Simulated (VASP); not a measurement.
# KI2: single point with PBE

The system is KI2.

```xyz
6
Lattice="7.8768 0.0000 0.0000 0.0000 7.8768 0.0000 0.0000 0.0000 7.8768" Properties=species:S:1:pos:R:3 pbc="T T T"
K     0.0000    0.0000    0.0000
K     3.9384    3.9384    3.9384
I     1.9692    1.9692    1.9692
I     5.9076    5.9076    1.9692
I     5.9076    1.9692    5.9076
I     1.9692    5.9076    5.9076
```

```yaml
Program: VASP 6.6.1
Task: single point
Functional: PBE
Potentials_or_basis: VASP PAW PBE potentials, release 64 (K_sv, I)
Cutoff: 500 eV
k_mesh: 6 × 6 × 6
Occupations: gaussian, width 0.1 eV
Spin: no spin polarisation
```

* Pressure: 0.0 GPa
* Band gap on the k mesh: zero (bands 23 and 24 overlap by 0.04 eV)

Levels at points of the mesh, in eV from the Fermi level:
| k point | band 22 | band 23 | band 24 | band 25 | band 26 | band 27 |
| --- | --- | --- | --- | --- | --- | --- |
| (0.00, 0.00, 0.00) | -0.01 | -0.01 | -0.01 | 4.43 | 5.89 | 5.89 |
| (0.50, 0.00, 0.00) | -0.10 | -0.04 | -0.04 | 5.43 | 5.43 | 6.32 |
| (0.50, 0.50, 0.00) | -0.09 | -0.02 | -0.02 | 5.98 | 5.98 | 6.27 |
| (0.50, 0.50, 0.50) | 0.00 | 0.00 | 0.00 | 5.73 | 6.18 | 6.18 |

Wall time 4.6 min on 1 thread of Intel(R) Xeon(R) Processor (Emerald Rapids), with other jobs on the host, peak memory 0.64 GiB.

Caveat: spin-orbit coupling is left out, which moves the levels of the heavy elements.
